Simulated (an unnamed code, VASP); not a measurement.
# Si3Ge2: VASP beside the unnamed code

```xyz
10
Lattice="2.8394 0.0000 0.0000 -1.4197 2.4590 0.0000 0.0000 0.0000 23.6874" Properties=species:S:1:pos:R:3 pbc="T T T"
Si    1.4197    0.8197   19.1002
Si    1.4197    0.8197    4.5872
Si    0.0000    1.6393   16.9720
Si    0.0000    1.6393   21.2306
Si    0.0000    1.6393    2.4568
Si    0.0000    1.6393    6.7154
Ge    1.4197    0.8197    0.0000
Ge    1.4197    0.8197    9.1682
Ge    1.4197    0.8197   14.5192
Ge    0.0000    1.6393   11.8437
```

Alike in both runs: task relaxation of cell and atoms; functional PBE; k mesh 18 × 18 × 2; occupations gaussian, width 0.1 eV; no spin polarisation.

|  | VASP | unnamed code |
| --- | --- | --- |
| version | VASP 6.6.1 | unnamed code |
| potentials or method | VASP PAW PBE potentials, release 64 (Si, Ge_d) | scalar-relativistic, plane waves, PAW |
| plane-wave cutoff (eV) | 600 | 420 |
| valence electrons in the cell | 80 | 80 |

|  | VASP | unnamed code | unnamed code less VASP |
| --- | --- | --- | --- |
| gap on the k mesh at the Fermi level, each at its own relaxed structure (eV) | none | none | - |
| relaxed volume (Å³/atom) | 16.54 | 16.54 | +0.004 |
| relaxed length of the cell vector where the two differ most in proportion (Å) | 2.830 | 2.830 | +0.0005 |

A gap of «none» marks a metal or a gap that the smearing closes.

Noted on VASP's run: too few bands were computed for a metal, which touches its energy and stress.

Run times:

- unnamed code: 11 min of wall time on 1 thread of an Intel Xeon at 2.5 GHz (Skylake/Cascade Lake), started by `dft run input.yaml --threads 1 --pin off --max-ram 2560MiB --backend cpu --events-out ev --progress --plain --runs-dir out`.

Each run was timed once on a host shared with other jobs, which can slow it. The unnamed code's time covers its whole relaxation, of 5 steps. The unnamed code was a development build. These times show the scale of the cost.
